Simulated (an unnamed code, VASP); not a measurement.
## Nb: VASP beside the unnamed code

INCAR

```
PREC = Accurate
ENCUT = 600
EDIFF = 1E-7
ISMEAR = 0
SIGMA = 0.1
LREAL = False
LASPH = True
NELM = 60
ALGO = Normal
ISIF = 3
LWAVE = False
LCHARG = False
GGA = PE
IBRION = 2
NSW = 100
EDIFFG = -0.01
```

The input KPOINTS:

```
Automatic mesh
0
Gamma
  24 24 24
```

The input POSCAR:

```
Nb
1.0
   -1.6564922842      1.6564922842      1.6564922842
    1.6564922842     -1.6564922842      1.6564922842
    1.6564922842      1.6564922842     -1.6564922842
Nb
1
Direct
    0.0000000000      0.0000000000      0.0000000000
```

Input for the unnamed code:

```yaml
crystal:
  lattice:
    - [-1.6564922842, 1.6564922842, 1.6564922842]
    - [1.6564922842, -1.6564922842, 1.6564922842]
    - [1.6564922842, 1.6564922842, -1.6564922842]
  atoms:
    - { symbol: Nb, position: [0.0, 0.0, 0.0] }
basis:
  ecutwfc: 420
kpoints:
  mp_grid: { grid: [24, 24, 24] }
hamiltonian:
  xc: pbe
scf:
  occupations: { method: gaussian, width: 0.1 }
output:
  forces: true
  stress: true
  eigenvalues: true
relax:
  adjacent_minimum: "off"
  f_tol: 0.01
  max_steps: 80
  cell: { stress_tol: 0.05 }
```

Alike in both runs: task relaxation of cell and atoms; functional PBE; k mesh 24 × 24 × 24; occupations gaussian, width 0.1 eV; no spin polarisation.

|  | VASP | unnamed code |
| --- | --- | --- |
| version | VASP 6.6.1 | unnamed code |
| potentials or method | VASP PAW PBE potentials, release 64 (Nb_sv) | scalar-relativistic, plane waves, PAW |
| plane-wave cutoff (eV) | 600 | 420 |
| valence electrons in the cell | 13 | 13 |

|  | VASP | unnamed code | unnamed code less VASP |
| --- | --- | --- | --- |
| gap on the k mesh at the Fermi level, each at its own relaxed structure (eV) | none | none | - |
| relaxed volume (Å³/atom) | 18.10 | 18.13 | +0.032 |
| relaxed length of the cell vector where the two differ most in proportion (Å) | 2.865 | 2.866 | +0.0017 |

A gap of «none» marks a metal or a gap that the smearing closes.
